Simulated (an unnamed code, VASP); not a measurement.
Two plane-wave programs on Ge

```
Ge
1.0
     2.68147    0.00000    0.00000
     0.00000    2.68147    0.00000
     0.00000    0.00000    2.68147
Ge
1
Cartesian
  0.0000 0.0000 0.0000
```

Alike in both runs: task single point; functional LDA; k mesh 13 × 13 × 13; occupations fermi-dirac, width 0.1 eV; no spin polarisation.

|  | VASP | unnamed code |
| --- | --- | --- |
| version | VASP 6.6.1 | unnamed code |
| potentials or method | VASP PAW LDA potentials, release 64 (Ge_d), cutoff 520 eV | plane waves (420 eV) with PAW, scalar-relativistic |
| valence electrons in the cell | 14 | 14 |

```tsv
	VASP	unnamed code	unnamed code less VASP
pressure (GPa)	-3.0	-3.0	-0.02
```

LDA's correlation is that of Perdew and Zunger in VASP and of Perdew and Wang (1992) in the unnamed code.

Time and hardware:

- unnamed code: 0.67 s of wall time on 2 threads of an Arm Neoverse V1, started by `dft run input.yaml --threads 2 --pin off --max-ram 5120MiB --backend cpu --events-out ev --progress --plain --runs-dir out`.

Each run was timed once on a host shared with other jobs, which can slow it. A run may also have computed things that aren't shown. The unnamed code was a development build. These times show the scale of the cost.
